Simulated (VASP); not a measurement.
# ZrS (R-3m) in VASP: further runs

The runs below take ZrS through single point, with PBEsol.

Everything below comes from runs of VASP 6.6.1. Logs are shortened: lines on timing, memory, paths and dates and some standing lists are left out, and cuts for length are marked.

### Step 1. The cell of the first run

Symmetry: R-3m, No. 166, trigonal system. Conventional cell: a = 3.244 Å, b = 3.244 Å, c = 9.533 Å, α = 90.00°, β = 90.00°, γ = 120.00°. Zr (site symmetry -3m) has 6 S at 2.46 Å and 6 Zr at 3.24 Å within 3.3 Å. Within 3.3 Å of S (site symmetry -3m) lie 6 Zr at 2.46 Å and 6 S at 3.24 Å.

### Step 2. Single point, PBEsol (14.48 Å³/atom)

Contents of INCAR:

```
PREC = Accurate
ENCUT = 520
EDIFF = 1E-7
ISMEAR = 0
SIGMA = 0.15
LREAL = False
LASPH = True
NELM = 60
ALGO = Normal
ISIF = 2
LWAVE = False
LCHARG = True
GGA = PS
LELF = True
LVHAR = True
NBANDS = 16
```

Contents of KPOINTS:

```
regular mesh
0
Gamma
  16 16 16
```

Contents of POSCAR:

```
ZrS
1.0
    0.3052577086      2.5992785650      2.5992785650
    2.5992785650      0.3052577086      2.5992785650
    2.5992785650      2.5992785650      0.3052577086
Zr S
1 1
Direct
    0.0000000000      0.0000000000      0.0000000000
    0.5000000000      0.5000000000      0.5000000000
```

Potentials or basis: VASP PAW PBE potentials, release 64 (Zr_sv, S).

Launch:

```
$ cat potpaw_PBE.64/Zr_sv/POTCAR potpaw_PBE.64/S/POTCAR > POTCAR
$ mpirun -np 1 vasp_std > vasp.out
```

OUTCAR:

```text
PREC = Accurate
   ENCUT = 520
   EDIFF = 1E-7
   ISMEAR = 0
   LREAL = False
   LASPH = True
   NELM = 60
   ISIF = 2
   GGA = PS

 ion  position               nearest neighbor table
   1  0.000  0.000  0.000-   2 2.46   2 2.46   2 2.46   2 2.46   2 2.46   2 2.46
   2  0.500  0.500  0.500-   1 2.46   1 2.46   1 2.46   1 2.46   1 2.46   1 2.46

  LATTYP: Found a trigonal (rhomboedric) cell.
 ALAT       =     3.6885878579
 COS(alpha) =     0.6132106929

  Lattice vectors:

 A1 = (   0.3052577086,   2.5992785650,   2.5992785650)
 A2 = (   2.5992785650,   0.3052577086,   2.5992785650)
 A3 = (   2.5992785650,   2.5992785650,   0.3052577086)

Analysis of symmetry for initial positions (statically):
=====================================================================
 Subroutine PRICEL returns:
 Original cell was already a primitive cell.

 Routine SETGRP: Setting up the symmetry group for a
 trigonal (rhombohedral) supercell.

 Subroutine GETGRP returns: Found 12 space group operations
 (whereof 12 operations were pure point group operations)
 out of a pool of 12 trial point group operations.

The static configuration has the point symmetry D_3d.

Analysis of symmetry for dynamics (positions and initial velocities):
=====================================================================
 Subroutine PRICEL returns:
 Original cell was already a primitive cell.

 Routine SETGRP: Setting up the symmetry group for a
 trigonal (rhombohedral) supercell.

 Subroutine GETGRP returns: Found 12 space group operations
 (whereof 12 operations were pure point group operations)
 out of a pool of 12 trial point group operations.

The dynamic configuration has the point symmetry D_3d.

 Subroutine INISYM returns: Found 12 space group operations
 (whereof 12 operations are pure point group operations),
 and found     1 'primitive' translations

----------------------------------------------------------------------------------------

                                     Primitive cell

  volume of cell :      28.9640

  direct lattice vectors                    reciprocal lattice vectors
     0.305257709  2.599278565  2.599278565    -0.230046499  0.205869329  0.205869329
     2.599278565  0.305257709  2.599278565     0.205869329 -0.230046499  0.205869329
     2.599278565  2.599278565  0.305257709     0.205869329  0.205869329 -0.230046499

  length of vectors
     3.688587858  3.688587858  3.688587858     0.371060309  0.371060309  0.371060309

[... 80 lines left out ...]
   EDIFF  = 0.1E-06   stopping-criterion for ELM
   LREAL  =      F    real-space projection
   EDIFFG = 0.1E-05   stopping-criterion for IOM
   NSW    =      0    number of steps for IOM
   IBRION =     -1    ionic relax: 0-MD 1-quasi-New 2-CG
   NFREE  =      0    steps in history (QN), initial steepest desc. (CG)
   ISIF   =      2    stress and relaxation
   ISYM   =      2    0-nonsym 1-usesym 2-fastsym
   POTIM  = 0.5000    time-step for ionic-motion
   TEBEG  =    0.0;   TEEND  =   0.0 temperature during run
   PSTRESS=    0.0 pullay stress
   NELECT =      18.0000    total number of electrons
   NUPDOWN=      -1.0000    fix difference up-down
   EMIN   =  10.00;   EMAX   =-10.00  energy-range for DOS
   EFERMI =   0.00;   METHOD = LEGACY
   ISMEAR =     0;   SIGMA  =   0.15  broadening in eV -4-tet -1-fermi 0-gaus
   EFERMI_NEDOS =   21; number of points for ismear=-14 and -15
   IALGO  =     38    algorithm
   IMIX   =      4    mixing-type and parameters
     AMIX     =   0.40;   BMIX     =  1.00
     AMIX_MAG =   1.60;   BMIX_MAG =  1.00
  volume/ion in A,a.u.               =      14.48        97.73
  Fermi-wavevector in a.u.,A,eV,Ry     =   1.397053  2.640047 26.555260  1.951757
  Thomas-Fermi vector in A             =   2.520347
   LORBIT       =      0    0 simple, 1 ext, 2 COOP (PROOUT), +10 PAW based schemes
   GGA     = PS    functional components
   LHFCALC =     F    Hartree Fock is set to
   AEXX    =    0.0000 exact exchange contribution
   IVDW    =     0    specifies the selected vdW correction
   LEPSILON=     F    determine dielectric tensor
   LRPA    =     F    only Hartree local field effects (RPA)
 non-spin polarized calculation
 Gauss-broadening in eV      SIGMA  =   0.15
  energy-cutoff  :      520.00
  volume of cell :       28.96
 maximum number of plane-waves:       794
   NGX = 13   NGY = 13   NGZ = 13

 number of electron      17.9999999 magnetization

 Free energy of the ion-electron system (eV)
  ---------------------------------------------------
  ext. energy  EPLUGINS =         0.00000000
  ---------------------------------------------------
  free energy    TOTEN  =       -15.84021205 eV

  energy without entropy =      -15.82766967  energy(sigma->0) =      -15.83394086

 E-fermi :  13.4395     XC(G=0): -12.5731

 val. band max:       13.4363254498   @ k =   0.1875   0.1250   0.0000
 cond. band min:      13.4401925789   @ k =  -0.4375   0.3125   0.1875
 fundamental gap:      0.0038671291
 Fermi energy:        13.4394527513

 k-point     1 :       0.0000    0.0000    0.0000
  band No.  band energies     occupation
      1     -35.8413      2.00000
      2     -14.0795      2.00000
      3     -13.6465      2.00000
      4     -13.6465      2.00000
      5      -3.2901      2.00000
      6       9.3789      2.00000
[... 433 lines left out ...]
      3     -13.7635      2.00000
      4     -13.6684      2.00000
      5      -3.0616      2.00000
      6       8.6827      2.00000
[... 8 lines left out ...]
     15      21.9039      0.00000
     16      26.4907      0.00000

 [... further k-points ...]

------------------------ aborting loop because EDIFF is reached ----------------------------------------

  FORCE on cell =-STRESS in cart. coord.  units (eV):
  Direction    XX          YY          ZZ          XY          YZ          ZX
  --------------------------------------------------------------------------------------
  -------------------------------------------------------------------------------------
  Total        6.8765719      6.8765719      6.8765719     -0.4490880     -0.4490880     -0.4490880
  in kB      380.3855700    380.3855700    380.3855700    -24.8418258    -24.8418258    -24.8418258
  external PRESSURE =     380.3855700 kB  Pullay stress =       0.0000000 kB

 VOLUME and BASIS-vectors are now :
 -----------------------------------------------------------------------------
  energy-cutoff  :      520.00
  volume of cell :       28.96
      direct lattice vectors                 reciprocal lattice vectors
     0.305257709  2.599278565  2.599278565    -0.230046499  0.205869329  0.205869329
     2.599278565  0.305257709  2.599278565     0.205869329 -0.230046499  0.205869329
     2.599278565  2.599278565  0.305257709     0.205869329  0.205869329 -0.230046499

 POSITION                                       TOTAL-FORCE (eV/Angst)
 -----------------------------------------------------------------------------------
      0.00000      0.00000      0.00000         0.000000     -0.000000     -0.000000
      2.75191      2.75191      2.75191        -0.000000      0.000000      0.000000
 -----------------------------------------------------------------------------------
    total drift:                               -0.000000      0.000000      0.000000

  FREE ENERGIE OF THE ION-ELECTRON SYSTEM (eV)
  ---------------------------------------------------
  free  energy   TOTEN  =       -15.8402120479 eV

  energy  without entropy=      -15.8276696687  energy(sigma->0) =      -15.83394086
```

OSZICAR:

```text
N       E                     dE             d eps       ncg     rms          rms(c)
DAV:   1     0.125455306552E+03    0.12546E+03   -0.98561E+03 13344   0.113E+03
DAV:   2    -0.116383289595E+02   -0.13709E+03   -0.13165E+03 17392   0.293E+02
DAV:   3    -0.165168706789E+02   -0.48785E+01   -0.48468E+01 20248   0.491E+01
DAV:   4    -0.166016054111E+02   -0.84735E-01   -0.84712E-01 17024   0.597E+00
DAV:   5    -0.166032288627E+02   -0.16235E-02   -0.16234E-02 19808   0.631E-01    0.250E+01
DAV:   6    -0.158737520403E+02    0.72948E+00   -0.14442E+00 17048   0.945E+00    0.120E+01
DAV:   7    -0.158440749772E+02    0.29677E-01   -0.23222E-01 20440   0.326E+00    0.369E+00
DAV:   8    -0.158406916112E+02    0.33834E-02   -0.32769E-02 15960   0.142E+00    0.293E-01
DAV:   9    -0.158402507097E+02    0.44090E-03   -0.28602E-03 16032   0.408E-01    0.123E-01
DAV:  10    -0.158402215281E+02    0.29182E-04   -0.23182E-04 16872   0.153E-01    0.629E-02
DAV:  11    -0.158402122419E+02    0.92862E-05   -0.68292E-05 17848   0.620E-02    0.437E-02
DAV:  12    -0.158402118123E+02    0.42960E-06   -0.26774E-06 15488   0.148E-02    0.163E-02
DAV:  13    -0.158402120624E+02   -0.25008E-06   -0.41990E-07 18112   0.604E-03    0.437E-03
DAV:  14    -0.158402120479E+02    0.14542E-07   -0.39784E-08  8744   0.169E-03
   1 F= -.15840212E+02 E0= -.15833941E+02  d E =-.125424E-01
```

Wall time 5.2 min (1 thread of Intel Xeon Platinum 8259CL at 2.50GHz (Skylake/Cascade Lake), shared host); peak memory 0.31 GiB.

Results:

| Property | Result |
| --- | --- |
| Free energy | -15.8402 eV |
| Pressure | 38.0 GPa |
| Band gap on the k mesh | zero (bands 9 and 10 overlap by 2.55 eV) |

Stress tensor (GPa, compression positive):
```
38.04 -2.48 -2.48
-2.48 38.04 -2.48
-2.48 -2.48 38.04
```

Caveat: the cell stands under pressure; the PAW data sets were made with another functional, which shifts forces and pressure a little.

### Step 3. Single point, PBEsol (14.48 Å³/atom)

Contents of INCAR:

```
PREC = Accurate
ENCUT = 520
EDIFF = 1E-7
ISMEAR = 0
SIGMA = 0.15
LREAL = F
LASPH = T
NELM = 100
ALGO = Normal
ISIF = 2
LWAVE = F
LCHARG = F
GGA = PS
NBANDS = 16
```

KPOINTS is that of step 2.

Contents of POSCAR:

```
ZrS
1.0
   -0.2873110584      2.3026323765      2.3026323765
    2.3026323765     -0.2873110584      2.3026323765
    2.3026323765      2.3026323765     -0.2873110584
Zr S
1 1
Direct
    0.0000000000      0.0000000000      0.0000000000
    0.5000000000      0.5000000000      0.5000000000
```

Potentials or basis: VASP PAW PBE potentials, release 64 (Zr_sv, S).

Launch:

```
$ cat potpaw_PBE.64/Zr_sv/POTCAR potpaw_PBE.64/S/POTCAR > POTCAR
$ mpirun -np 1 vasp_std > vasp.out
```

It took 1.8 min on 1 thread of Intel Xeon Platinum 8259CL at 2.50GHz (Skylake/Cascade Lake), shared host; peak memory 0.29 GiB.

Results (log left out):

```yaml
Free_energy: -15.8320 eV
Pressure: 37.3 GPa
Band_gap_on_the_k_mesh: zero (bands 9 and 10 overlap by 4.43 eV)
```

Stress tensor (GPa, compression positive):
```
37.32  3.09  3.09
 3.09 37.32  3.09
 3.09  3.09 37.32
```

Levels at points of the mesh, in eV from the Fermi level:
| k point | band 5 | band 6 | band 7 | band 8 | band 9 | band 10 | band 11 | band 12 | band 13 | band 14 |
| --- | --- | --- | --- | --- | --- | --- | --- | --- | --- | --- |
| (0.00, 0.00, 0.00) | -16.80 | -3.58 | -3.58 | -2.73 | -2.71 | -2.71 | -0.58 | -0.58 | -0.16 | 4.44 |
| (0.50, 0.00, 0.00) | -14.32 | -9.12 | -6.93 | -5.48 | 0.66 | 1.03 | 2.55 | 4.23 | 5.17 | 6.81 |
| (0.50, 0.50, 0.00) | -15.68 | -6.53 | -4.93 | -4.46 | -3.66 | 0.44 | 1.89 | 3.76 | 4.32 | 5.96 |
| (0.50, 0.50, 0.50) | -13.82 | -9.14 | -7.73 | -7.73 | 1.71 | 3.04 | 3.04 | 3.39 | 6.13 | 6.13 |

Caveat: the cell stands under pressure; the PAW data sets were made with another functional, which shifts forces and pressure a little.

### Step 4. Single point, PBEsol (14.48 Å³/atom)

Contents of INCAR:

```
SYSTEM = ZrS
PREC = Accurate
ENCUT = 520
EDIFF = 1E-6
ISMEAR = 0
SIGMA = 0.15
LREAL = .FALSE.
LASPH = .TRUE.
NELM = 100
ALGO = Normal
ISIF = 2
LWAVE = .FALSE.
LCHARG = .FALSE.
GGA = PS
NBANDS = 16
```

Contents of KPOINTS:

```
Automatic mesh
0
G
  16 16 16
  0 0 0
```

Contents of POSCAR:

```
ZrS
1.0
   -0.1934055522      2.3447250543      2.3447250543
    2.3447250543     -0.1934055522      2.3447250543
    2.3447250543      2.3447250543     -0.1934055522
Zr S
1 1
Direct
    0.0000000000      0.0000000000      0.0000000000
    0.5000000000      0.5000000000      0.5000000000
```

Launch:

```
$ cat potpaw_PBE.64/Zr_sv/POTCAR potpaw_PBE.64/S/POTCAR > POTCAR
$ mpirun -np 1 vasp_std > vasp.out
```

Run time: 2.9 min. Hardware: 1 thread of Intel Xeon Platinum 8259CL at 2.50GHz (Skylake/Cascade Lake), shared host; peak memory 0.31 GiB.

Results (log left out):

```yaml
Free_energy: -15.8957 eV
Pressure: 37.8 GPa
Band_gap_on_the_k_mesh: zero (bands 9 and 10 overlap by 4.26 eV)
```

Stress tensor (GPa, compression positive):
```
37.79  2.49  2.49
 2.49 37.79  2.49
 2.49  2.49 37.79
```

Levels at points of the mesh, in eV from the Fermi level:
```
           k point  band 5  band 6  band 7  band 8  band 9  band 10  band 11  band 12  band 13  band 14
(0.00, 0.00, 0.00)  -16.80   -3.58   -3.58   -2.95   -2.45    -2.45    -0.78    -0.78    -0.74     4.17
(0.50, 0.00, 0.00)  -14.28   -9.12   -6.97   -5.99    1.13     1.42     2.35     3.72     5.55     7.20
(0.50, 0.50, 0.00)  -15.76   -6.46   -4.76   -4.54   -3.95     0.55     2.43     3.55     4.50     5.55
(0.50, 0.50, 0.50)  -13.95   -9.16   -7.49   -7.49    1.80     2.68     2.68     3.20     6.23     6.23
```

Caveat: the cell stands under pressure; the PAW data sets were made with another functional, which shifts forces and pressure a little.

### Step 5. Single point, PBEsol (14.48 Å³/atom)

Changes to INCAR since step 4:

```diff
@@ -3,3 +3,3 @@
 ENCUT = 520
-EDIFF = 1E-6
+EDIFF = 1E-7
 ISMEAR = 0
@@ -8,3 +8,3 @@
 LASPH = .TRUE.
-NELM = 100
+NELM = 80
 ALGO = Normal
```

KPOINTS is that of step 4.

Contents of POSCAR:

```
ZrS
1.0
    0.2013152393      2.5421901148      2.5421901148
    2.5421901148      0.2013152393      2.5421901148
    2.5421901148      2.5421901148      0.2013152393
Zr S
1 1
Direct
    0.0000000000      0.0000000000      0.0000000000
    0.5000000000      0.5000000000      0.5000000000
```

Launch:

```
$ cat potpaw_PBE.64/Zr_sv/POTCAR potpaw_PBE.64/S/POTCAR > POTCAR
$ mpirun -np 1 vasp_std > vasp.out
```

It took 3.1 min on 1 thread of Intel Xeon Platinum 8259CL at 2.50GHz (Skylake/Cascade Lake), shared host; peak memory 0.31 GiB.

It converged, with:

* Free energy: -15.8954 eV
* Pressure: 38.0 GPa
* Band gap on the k mesh: zero (bands 9 and 10 overlap by 3.09 eV)

Stress tensor (GPa, compression positive):
```
38.04 -2.35 -2.35
-2.35 38.04 -2.35
-2.35 -2.35 38.04
```

Levels at points of the mesh, in eV from the Fermi level:
| k point | band 5 | band 6 | band 7 | band 8 | band 9 | band 10 | band 11 | band 12 | band 13 | band 14 |
| --- | --- | --- | --- | --- | --- | --- | --- | --- | --- | --- |
| (0.00, 0.00, 0.00) | -16.77 | -3.90 | -3.04 | -3.04 | -2.85 | -1.38 | -1.38 | -0.70 | -0.70 | 4.17 |
| (0.50, 0.00, 0.00) | -14.08 | -9.15 | -7.41 | -6.44 | 0.78 | 2.10 | 3.04 | 3.73 | 5.55 | 7.30 |
| (0.50, 0.50, 0.00) | -15.73 | -6.47 | -4.61 | -4.52 | -4.00 | 0.61 | 2.39 | 3.59 | 4.66 | 5.50 |
| (0.50, 0.50, 0.50) | -14.44 | -8.98 | -5.98 | -5.98 | 1.71 | 1.71 | 1.91 | 2.62 | 6.69 | 6.69 |

Caveat: the cell stands under pressure; the PAW data sets were made with another functional, which shifts forces and pressure a little.

### Step 6. The runs side by side

| cell | gap on the mesh (eV) | pressure (GPa) |
| --- | --- | --- |
| a = 3.689 Å, angles 52.2°, 2 atoms | none | 38.0 |
| a = 3.269 Å, angles 68.1°, 2 atoms | none | 37.3 |
| a = 3.322 Å, angles 65.4°, 2 atoms | none | 37.8 |
| a = 3.601 Å, angles 54.7°, 2 atoms | none | 38.0 |

Alike in all rows: task single point; level PBEsol; potentials or basis VASP PAW PBE potentials, release 64 (Zr_sv, S); no spin polarisation; k mesh 16 × 16 × 16; cutoff (eV) 520; smearing gaussian 0.15 eV.

Caveats: the cell stands under pressure; the PAW data sets were made with another functional, which shifts forces and pressure a little.

Absolute energies hang on the potentials; compare differences alone.
